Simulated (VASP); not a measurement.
A run of VASP 6.6.1 is set up as follows.

Contents of INCAR:

```
SYSTEM = O
PREC     = Accurate       ! precision mode
ENCUT    = 520            ! plane-wave cutoff, eV
EDIFF    = 1E-6           ! SCF threshold, eV
ISMEAR   = -1             ! smearing method
SIGMA    = 0.01           ! smearing width, eV
LREAL    = .False.        ! projectors in reciprocal space
LASPH    = .True.         ! aspherical terms in the spheres
NELM     = 150            ! most SCF steps
ALGO     = Normal         ! electronic algorithm
ISIF     = 2              ! what is computed and relaxed
LWAVE    = .False.        ! write WAVECAR
LCHARG   = .False.        ! write CHGCAR
ISPIN    = 2              ! spin polarisation
MAGMOM   = 1 1            ! initial moments
LORBIT   = 11             ! projections on sites
GGA      = PS             ! functional
NBANDS   = 17             ! bands
```

File KPOINTS:

```
Automatic mesh
0
Gamma
  1 1 1
  0 0 0
```

File POSCAR:

```
O
1.0
   12.0000000000      0.0000000000      0.0000000000
    0.0000000000     12.3000000000      0.0000000000
    0.0000000000      0.0000000000     12.6000000000
O
2
Direct
    0.5000000000      0.5000000000      0.4519808754
    0.5000000000      0.5000000000      0.5480191246
```

Potentials or basis: VASP PAW PBE potentials, release 64 (O).

Run with:

```bash
$ cat potpaw_PBE.64/O/POTCAR > POTCAR
$ mpirun -np 1 vasp_gam > vasp.out
```

Q: Estimate the gap between the frontier levels.

A: 2.26 eV.

Q: What does it give for the largest force?

A: 1.375 eV/Å.

Forces in eV/Å, atoms in the order of the input:
```
O    0.000  0.000 -1.375
O    0.000  0.000  1.375
```

Caveat: the standard files for N, O and F lose accuracy on very short bonds; the PAW data sets were made with another functional, which shifts forces and pressure a little.

Time and hardware: the PBEsol single point behind this (2 atoms in its input) took 8.6 min (wall time) on one MPI rank of Intel Xeon 8259CL. The host was shared with other jobs.
